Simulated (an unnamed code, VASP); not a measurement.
## Two plane-wave programs on AlFeC4N4

```
Al Fe C N
1.0
     5.68871    0.00000    0.00000
     0.00000    5.68871    0.00000
     0.00000    0.00000    5.68871
Al Fe C N
1 1 4 4
Direct
  0.50000 0.50000 0.50000
  0.00000 0.00000 0.00000
  0.19335 0.19335 0.19335
  0.19335 0.80665 0.80665
  0.80665 0.19335 0.80665
  0.80665 0.80665 0.19335
  0.31312 0.31312 0.31312
  0.31312 0.68688 0.68688
  0.68688 0.31312 0.68688
  0.68688 0.68688 0.31312
```

Alike in both runs: functional PBE; k mesh 6 × 6 × 6; occupations gaussian, width 0.02 eV; collinear spin.

The unnamed code relaxed the structure, and its values are those at the end. VASP's run is a single point on that final structure, the one shown.

```csv
,VASP,unnamed code
version,VASP 6.6.1,unnamed code
potentials or method,"VASP PAW PBE potentials, release 64 (Al, Fe, C, N)","scalar-relativistic, plane waves, PAW"
plane-wave cutoff (eV),520,420
valence electrons in the cell,47,55
```

The unnamed code gave:

* gap on the k mesh at the Fermi level (eV): 0.78
* least direct gap on the mesh (eV): 0.99
* pressure (GPa): 0.0
* rms of the force components (eV/Å): 0.001
* net moment per atom (μB): 0.30
* size of the moment on the site where the two differ most (μB): 1.90

Estimate VASP's values.

gap on the k mesh at the Fermi level (eV): 0.78; least direct gap on the mesh (eV): 0.99; pressure (GPa): 0.4; rms of the force components (eV/Å): 0.153; net moment per atom (μB): 0.30; size of the moment on the site where the two differ most (μB): 2.23.

Site moments also hang on the region over which each program counts them. One of these differences is far larger than is usual between the two programs; its cause wasn't traced. VASP's potentials hold 47 valence electrons a cell and the unnamed code's 55, so a difference there can come from the potentials and not from the codes.

Noted on VASP's run: the standard files for N, O and F lose accuracy on very short bonds.

How long it took:

|  | unnamed code | VASP |
| --- | --- | --- |
| wall time | 178 s | not given |
| run on | 1 thread | 1 core |
| processor | Arm Neoverse V1 | Intel Xeon 6975P-C (Granite Rapids) |
| launch command | `dft run input.yaml --threads 1 --pin off --max-ram 2560MiB --backend cpu --events-out ev --progress --plain --runs-dir out` | `mpirun -np 1 vasp_std > vasp.out` |

Each time is that of a single run on a host shared with other jobs, which can slow it. The unnamed code's time covers its whole relaxation, of 4 steps. The unnamed code was a development build.
